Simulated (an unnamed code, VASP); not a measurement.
**Two plane-wave programs on Al3GaSb4**

```
CELL_PARAMETERS angstrom
5.64689 0.00000 0.00000
0.00000 5.64689 0.00000
0.00000 0.00000 5.64689
ATOMIC_POSITIONS crystal
Al 0.50000 0.50000 0.00000
Al 0.50000 0.00000 0.50000
Al 0.00000 0.50000 0.50000
Ga 0.00000 0.00000 0.00000
Sb 0.74416 0.74416 0.25584
Sb 0.74416 0.25584 0.74416
Sb 0.25584 0.74416 0.74416
Sb 0.25584 0.25584 0.25584
```

Alike in both runs: task relaxation of cell and atoms; functional PBEsol; k mesh 4 × 4 × 4; occupations gaussian, width 0.1 eV; no spin polarisation.

|  | VASP | unnamed code |
| --- | --- | --- |
| version | VASP 6.6.1 | unnamed code |
| potentials or method | VASP PAW PBE potentials, release 64 (Al, Ga_d, Sb), cutoff 600 eV | scalar-relativistic, plane waves, PAW |
| valence electrons in the cell | 42 | 82 |

VASP gave:

```
gap on the k mesh at the Fermi level, each at its own relaxed structure (eV) : 0.42
relaxed volume (Å³/atom)                                                     : 29.06
relaxed cell length with the largest relative difference (Å)                 : 6.149
```

**Question.** What did the unnamed code give for the same quantities?

**Answer.** gap on the k mesh at the Fermi level, each at its own relaxed structure (eV): 0.45; relaxed volume (Å³/atom): 28.77; relaxed cell length with the largest relative difference (Å): 6.129.

VASP's potentials were made for PBE, not for PBEsol. VASP's potentials hold 42 valence electrons a cell and the unnamed code's 82, so a difference there can come from the potentials and not from the codes.

Spin-orbit coupling is off throughout. Noted on VASP's run: the volume moved by over 15 %.

Cost of the runs:

- unnamed code: 6.5 s of wall time on 4 threads of an Intel Xeon 6975P-C (Granite Rapids), started by `dft run input.yaml --threads 4 --pin off --max-ram 12288MiB --backend cpu --events-out ev --progress --plain --runs-dir out`.

Each run was timed once on a shared host, so it is rough. The unnamed code's time covers its whole relaxation, of 5 steps. The unnamed code was a development build.
